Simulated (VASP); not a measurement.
# Co (P6_3/mmc) in VASP: a series of runs

Co is run at these levels: PBE; tasks: single point.

All numbers are computed with VASP 6.6.1; they aren't measurements. Logs are shortened: lines on timing, memory, paths and dates and some standing lists are left out, and cuts for length are marked.

### 1 The cell of the first run

It takes space group P6_3/mmc (No. 194, hexagonal). The conventional cell has a = 2.494 Å, b = 2.494 Å, c = 4.030 Å, α = 90.00°, β = 90.00°, γ = 120.00°. Within 3.3 Å of Co (site symmetry -6m2) lie 12 Co at 2.48 to 2.49 Å.

### 2 Single point, PBE

INCAR

```
SYSTEM = Co
PREC     = Accurate       ! precision mode
ENCUT    = 520            ! plane-wave cutoff, eV
EDIFF    = 1E-6           ! SCF threshold, eV
ISMEAR   = 0              ! smearing method
SIGMA    = 0.05           ! smearing width, eV
LREAL    = .False.        ! projectors in reciprocal space
LASPH    = .True.         ! aspherical terms in the spheres
NELM     = 80             ! most SCF steps
ALGO     = Fast           ! electronic algorithm
ISIF     = 2              ! what is computed and relaxed
LWAVE    = .False.        ! write WAVECAR
LCHARG   = .False.        ! write CHGCAR
GGA      = PE             ! functional
NBANDS   = 16             ! bands
```

KPOINTS

```
regular mesh
0
Gamma
  20 20 12
  0 0 0
```

POSCAR

```
Co
1.0
    2.4937131651      0.0000000000      0.0000000000
   -1.2468565826      2.1596189507      0.0000000000
    0.0000000000      0.0000000000      4.0300901820
Co
2
Direct
    0.3333333333      0.6666666667      0.2500000000
    0.6666666667      0.3333333333      0.7500000000
```

Potentials or basis: VASP PAW PBE potentials, release 64 (Co).

Started as:

```bash
$ cat potpaw_PBE.64/Co/POTCAR > POTCAR
$ mpirun -np 1 vasp_std > vasp.out
```

OUTCAR:

```text
SYSTEM = Co
   PREC = Accurate
   ENCUT = 520
   EDIFF = 1E-6
   ISMEAR = 0
   LREAL = .False.
   LASPH = .True.
   NELM = 80
   ISIF = 2
   GGA = PE

 ion  position               nearest neighbor table
   1  0.333  0.667  0.250-   2 2.48   2 2.48   2 2.48   2 2.48   2 2.48   2 2.48
   2  0.667  0.333  0.750-   1 2.48   1 2.48   1 2.48   1 2.48   1 2.48   1 2.48

  LATTYP: Found a hexagonal cell.
 ALAT       =     2.4937131651
 C/A-ratio  =     1.6161001347

  Lattice vectors:

 A1 = (   2.4937131651,   0.0000000000,   0.0000000000)
 A2 = (  -1.2468565826,   2.1596189507,   0.0000000000)
 A3 = (   0.0000000000,   0.0000000000,   4.0300901820)

Analysis of symmetry for initial positions (statically):
=====================================================================
 Subroutine PRICEL returns:
 Original cell was already a primitive cell.

 Routine SETGRP: Setting up the symmetry group for a
 hexagonal supercell.

 Subroutine GETGRP returns: Found 24 space group operations
 (whereof 12 operations were pure point group operations)
 out of a pool of 24 trial point group operations.

The static configuration has the point symmetry D_3d.
 The point group associated with its full space group is D_6h.

Analysis of symmetry for dynamics (positions and initial velocities):
=====================================================================
 Subroutine PRICEL returns:
 Original cell was already a primitive cell.

 Routine SETGRP: Setting up the symmetry group for a
 hexagonal supercell.

 Subroutine GETGRP returns: Found 24 space group operations
 (whereof 12 operations were pure point group operations)
 out of a pool of 24 trial point group operations.

The dynamic configuration has the point symmetry D_3d.
 The point group associated with its full space group is D_6h.

 Subroutine INISYM returns: Found 24 space group operations
 (whereof 12 operations are pure point group operations),
 and found     1 'primitive' translations

----------------------------------------------------------------------------------------

                                     Primitive cell

  volume of cell :      21.7039

  direct lattice vectors                    reciprocal lattice vectors
     2.493713165  0.000000000  0.000000000     0.401008430  0.231522325  0.000000000
    -1.246856583  2.159618951  0.000000000     0.000000000  0.463044649  0.000000000
     0.000000000  0.000000000  4.030090182     0.000000000  0.000000000  0.248133405

  length of vectors
     2.493713165  2.493713165  4.030090182     0.463044649  0.463044649  0.248133405

  position of ions in fractional coordinates (direct lattice)
     0.333333333  0.666666667  0.250000000
     0.666666667  0.333333333  0.750000000

  ion indices of the primitive-cell ions
   primitive index   ion index
                 1           1
                 2           2

----------------------------------------------------------------------------------------

 KPOINTS: regular mesh

Automatic generation of k-mesh.
 Grid dimensions read from file:
 generate k-points for:   20   20   12

 Generating k-lattice:

  Cartesian coordinates                     Fractional coordinates (reciprocal lattice)
     0.020050421  0.011576116  0.000000000     0.050000000 -0.000000000  0.000000000
     0.000000000  0.023152232  0.000000000     0.000000000  0.050000000  0.000000000
     0.000000000  0.000000000  0.020677784     0.000000000  0.000000000  0.083333333

  Length of vectors
     0.023152232  0.023152232  0.020677784

  Shift w.r.t. Gamma in fractional coordinates (k-lattice)
     0.000000000  0.000000000  0.000000000

 Subroutine IBZKPT returns following result:
 ===========================================

 Found    308 irreducible k-points:

 Following reciprocal coordinates:
            Coordinates               Weight
  0.000000  0.000000  0.000000      1.000000
  0.050000  0.000000  0.000000      6.000000
  0.100000  0.000000  0.000000      6.000000
  0.150000  0.000000  0.000000      6.000000
  0.200000  0.000000  0.000000      6.000000
  0.250000  0.000000  0.000000      6.000000
[... 16 lines left out ...]
  0.200000  0.100000  0.000000     12.000000
  0.250000  0.100000  0.000000     12.000000
 [... further k-points ...]
   k-points           NKPTS =    308   k-points in BZ     NKDIM =    308   number of bands    NBANDS=     16
   number of dos      NEDOS =    301   number of ions     NIONS =      2
   total plane-waves  NPLWV =  12000
   dimension x,y,z NGX =    20 NGY =   20 NGZ =   30
   dimension x,y,z NGXF=    40 NGYF=   40 NGZF=   60
   ions per type =               2
   NGX,Y,Z   is equivalent  to a cutoff of  13.33, 13.33, 12.38 a.u.
   NGXF,Y,Z  is equivalent  to a cutoff of  26.67, 26.67, 24.75 a.u.
 SYSTEM =  Co
   PREC   = accura    normal or accurate (medium, high low for compatibility)
   ISTART =      0    job   : 0-new  1-cont  2-samecut
   ICHARG =      2    charge: 1-file 2-atom 10-const
   ISPIN  =      1    spin polarized calculation?
   LNONCOLLINEAR =      F non collinear calculations
   LSORBIT =      F    spin-orbit coupling
   LASPH  =      T    aspherical Exc in radial PAW
   ENCUT  =  520.0 eV  38.22 Ry    6.18 a.u.   4.64  4.64  7.49*2*pi/ulx,y,z
   NELM   =     80;   NELMIN=  2; NELMDL= -5     # of ELM steps
   EDIFF  = 0.1E-05   stopping-criterion for ELM
   LREAL  =      F    real-space projection
   EDIFFG = 0.1E-04   stopping-criterion for IOM
   NSW    =      0    number of steps for IOM
   IBRION =     -1    ionic relax: 0-MD 1-quasi-New 2-CG
   NFREE  =      0    steps in history (QN), initial steepest desc. (CG)
   ISIF   =      2    stress and relaxation
   ISYM   =      2    0-nonsym 1-usesym 2-fastsym
   POTIM  = 0.5000    time-step for ionic-motion
   TEBEG  =    0.0;   TEEND  =   0.0 temperature during run
   PSTRESS=    0.0 pullay stress
   NELECT =      18.0000    total number of electrons
   NUPDOWN=      -1.0000    fix difference up-down
   EMIN   =  10.00;   EMAX   =-10.00  energy-range for DOS
   EFERMI =   0.00;   METHOD = LEGACY
   ISMEAR =     0;   SIGMA  =   0.05  broadening in eV -4-tet -1-fermi 0-gaus
   EFERMI_NEDOS =   21; number of points for ismear=-14 and -15
   IALGO  =     68    algorithm
   IMIX   =      4    mixing-type and parameters
     AMIX     =   0.40;   BMIX     =  1.00
     AMIX_MAG =   1.60;   BMIX_MAG =  1.00
  volume/ion in A,a.u.               =      10.85        73.23
  Fermi-wavevector in a.u.,A,eV,Ry     =   1.538106  2.906598 32.188246  2.365769
  Thomas-Fermi vector in A             =   2.644521
   LORBIT       =      0    0 simple, 1 ext, 2 COOP (PROOUT), +10 PAW based schemes
   GGA     = PE    functional components
   LHFCALC =     F    Hartree Fock is set to
   AEXX    =    0.0000 exact exchange contribution
   IVDW    =     0    specifies the selected vdW correction
   LEPSILON=     F    determine dielectric tensor
   LRPA    =     F    only Hartree local field effects (RPA)
 non-spin polarized calculation
 RMM-DIIS sequential band-by-band and
 Gauss-broadening in eV      SIGMA  =   0.05
  energy-cutoff  :      520.00
  volume of cell :       21.70
 maximum number of plane-waves:       597
 NGX is ok and might be reduce to    20

 number of electron      17.9999996 magnetization

 Free energy of the ion-electron system (eV)
  ---------------------------------------------------
  ext. energy  EPLUGINS =         0.00000000
  ---------------------------------------------------
  free energy    TOTEN  =       -13.59811222 eV

  energy without entropy =      -13.59101168  energy(sigma->0) =      -13.59456195

 E-fermi :  10.1570     XC(G=0): -13.4198

 val. band max:       10.1565866865   @ k =   0.4000   0.2000   0.2500
 cond. band min:      10.1583278082   @ k =   0.3000   0.0500   0.5000
 fundamental gap:      0.0017411217
 Fermi energy:        10.1569944387

 k-point     1 :       0.0000    0.0000    0.0000
  band No.  band energies     occupation
      1       1.3330      2.00000
      2       5.5517      2.00000
      3       8.3550      2.00000
      4       8.3976      2.00000
      5       8.3976      2.00000
      6       8.7324      2.00000
[... 8 lines left out ...]
     15      34.9251      0.00000
     16      34.9777      0.00000

 k-point     2 :       0.0500    0.0000    0.0000
  band No.  band energies     occupation
      1       1.4210      2.00000
      2       5.6084      2.00000
      3       8.2401      2.00000
      4       8.4404      2.00000
      5       8.4984      2.00000
      6       8.7093      2.00000
[... 8 lines left out ...]
     15      33.3746      0.00000
     16      33.7939      0.00000

 k-point     3 :       0.1000    0.0000    0.0000
  band No.  band energies     occupation
      1       1.6823      2.00000
      2       5.7696      2.00000
      3       8.0789      2.00000
      4       8.5662      2.00000
      5       8.5914      2.00000
      6       8.6795      2.00000
[... 8 lines left out ...]
     15      32.2869      0.00000
     16      32.4778      0.00000

 k-point     4 :       0.1500    0.0000    0.0000
  band No.  band energies     occupation
      1       2.1074      2.00000
      2       6.0061      2.00000
      3       7.8956      2.00000
      4       8.1642      2.00000
      5       8.5188      2.00000
      6       8.7673      2.00000
[... 8 lines left out ...]
     15      30.8437      0.00000
     16      31.9409      0.00000

 k-point     5 :       0.2000    0.0000    0.0000
  band No.  band energies     occupation
      1       2.6785      2.00000
      2       6.2593      2.00000
      3       7.6788      2.00000
      4       7.7219      2.00000
      5       8.4202      2.00000
      6       8.7402      2.00000
[... 8 lines left out ...]
     15      29.5052      0.00000
     16      31.3886      0.00000

 k-point     6 :       0.2500    0.0000    0.0000
  band No.  band energies     occupation
      1       3.3650      2.00000
      2       6.4352      2.00000
      3       7.2670      2.00000
      4       7.6109      2.00000
      5       8.3652      2.00000
      6       8.6059      2.00000
[... 8 lines left out ...]
     15      28.2941      0.00000
     16      30.3176      0.00000
[... 267 lines left out ...]
 k-point    21 :       0.1000    0.1000    0.0000
  band No.  band energies     occupation
      1       2.3572      2.00000
      2       6.1392      2.00000
      3       7.7801      2.00000
      4       7.9547      2.00000
      5       8.5071      2.00000
      6       8.6925      2.00000
[... 8 lines left out ...]
     15      27.9501      0.00000
     16      34.0208      0.00000

 k-point    22 :       0.1500    0.1000    0.0000
  band No.  band energies     occupation
      1       2.9191      2.00000
      2       6.3839      2.00000
      3       7.5558      2.00000
      4       7.5911      2.00000
      5       8.4303      2.00000
      6       8.5398      2.00000
[... 8 lines left out ...]
     15      26.6625      0.00000
     16      32.2780      0.00000

 k-point    23 :       0.2000    0.1000    0.0000
  band No.  band energies     occupation
      1       3.5948      2.00000
      2       6.5669      2.00000
      3       7.2025      2.00000
      4       7.4466      2.00000
      5       8.3905      2.00000
      6       8.4053      2.00000
[... 8 lines left out ...]
     15      25.6919      0.00000
     16      30.4287      0.00000

 k-point    24 :       0.2500    0.1000    0.0000
  band No.  band energies     occupation
      1       4.3325      2.00000
      2       6.5963      2.00000
      3       6.9086      2.00000
      4       7.4100      2.00000
      5       8.2963      2.00000
      6       8.4290      2.00000
[... 8 lines left out ...]
     15      24.8404      0.00000
     16      28.6246      0.00000

 [... further k-points ...]

------------------------ aborting loop because EDIFF is reached ----------------------------------------

  FORCE on cell =-STRESS in cart. coord.  units (eV):
  Direction    XX          YY          ZZ          XY          YZ          ZX
  --------------------------------------------------------------------------------------
  -------------------------------------------------------------------------------------
  Total       -1.5527724     -1.5527724     -1.6528262      0.0000000      0.0000000     -0.0000000
  in kB     -114.6251718   -114.6251718   -122.0111135      0.0000000      0.0000000     -0.0000000
  external PRESSURE =    -117.0871524 kB  Pullay stress =       0.0000000 kB

 VOLUME and BASIS-vectors are now :
 -----------------------------------------------------------------------------
  energy-cutoff  :      520.00
  volume of cell :       21.70
      direct lattice vectors                 reciprocal lattice vectors
     2.493713165  0.000000000  0.000000000     0.401008430  0.231522325  0.000000000
    -1.246856583  2.159618951  0.000000000     0.000000000  0.463044649  0.000000000
     0.000000000  0.000000000  4.030090182     0.000000000  0.000000000  0.248133405

 POSITION                                       TOTAL-FORCE (eV/Angst)
 -----------------------------------------------------------------------------------
     -0.00000      1.43975      1.00752         0.000000     -0.000000      0.000000
      1.24686      0.71987      3.02257        -0.000000      0.000000      0.000000
 -----------------------------------------------------------------------------------
    total drift:                               -0.000000      0.000000     -0.000000

  FREE ENERGIE OF THE ION-ELECTRON SYSTEM (eV)
  ---------------------------------------------------
  free  energy   TOTEN  =       -13.5981122225 eV

  energy  without entropy=      -13.5910116823  energy(sigma->0) =      -13.59456195
```

Run time: 86 s. Hardware: 1 thread of Intel Xeon Platinum 8488C (Sapphire Rapids), shared host; peak memory 0.2 GiB.

Results:

```yaml
Free_energy: -13.5981 eV
Pressure: -11.7 GPa
Band_gap_on_the_k_mesh: zero (bands 9 and 10 overlap by 1.42 eV)
```

Caveat: the cell stands under tension; the run has no spin polarisation. Spin polarisation is off, so any magnetic state and its effect on volume and gap are missing.

### 3 Single point, PBE, collinear spin, ferromagnetic start

INCAR

```
ALGO = Normal
EDIFF = 1E-6
ENCUT = 520
GGA = PE
ISIF = 2
ISMEAR = 0
ISPIN = 2
LASPH = True
LCHARG = False
LMAXMIX = 4
LORBIT = 11
LREAL = False
LWAVE = False
MAGMOM = 1.5 1.5
NBANDS = 20
NELM = 150
PREC = Accurate
SIGMA = 0.05
```

KPOINTS

```
k-points
0
Gamma
  20 20 12
```

POSCAR is that of step 2.

Potentials or basis: VASP PAW PBE potentials, release 64 (Co).

Started as:

```bash
$ cat potpaw_PBE.64/Co/POTCAR > POTCAR
$ mpirun -np 1 vasp_std > vasp.out
```

Run time: 2.8 min. Hardware: 1 thread of Intel Xeon Platinum 8488C (Sapphire Rapids), shared host; peak memory 0.28 GiB.

The run converged. Its results:

```yaml
Free_energy: -14.0730 eV
Pressure: -0.8 GPa
Net_moment: 3.19 μB per cell
Site_moments: Co +1.62 μB
Valence_electrons_inside_the_program's_atomic_spheres: Co 8.27
```

Stress tensor (GPa, compression positive):
```
-0.71  0.00  0.00
 0.00 -0.71  0.00
 0.00  0.00 -0.89
```

Levels at points of the mesh, in eV from the Fermi level:
Spin up:
```csv
k point,band 7,band 8,band 9,band 10,band 11,band 12,band 13,band 14,band 15,band 16
"(0.00, 0.00, 0.00)",-2.26,-1.92,-1.92,-0.82,-0.82,-0.06,6.37,21.97,24.53,24.53
"(0.50, 0.00, 0.00)",-2.17,-0.69,-0.59,-0.54,1.31,3.32,9.70,10.35,12.75,13.97
"(0.00, 0.00, 0.50)",-2.64,-2.64,-1.13,-1.13,-1.13,-1.13,15.05,15.05,22.70,22.70
"(0.50, 0.00, 0.50)",-1.05,-1.05,-0.60,-0.60,1.61,1.61,7.27,7.27,18.34,18.34
```
Spin down:
```csv
k point,band 4,band 5,band 6,band 7,band 8,band 9,band 10,band 11
"(0.00, 0.00, 0.00)",-0.95,-0.95,-0.58,-0.58,-0.17,-0.17,-0.13,1.05
"(0.50, 0.00, 0.00)",-1.85,-1.11,-1.02,-0.61,1.18,1.31,1.35,2.54
"(0.00, 0.00, 0.50)",-1.52,-1.02,-1.02,-1.02,-1.02,0.72,0.72,0.72
"(0.50, 0.00, 0.50)",-2.36,-0.05,-0.05,0.25,0.25,1.28,1.28,2.21
```

(Part 1 of 2 ends here.)
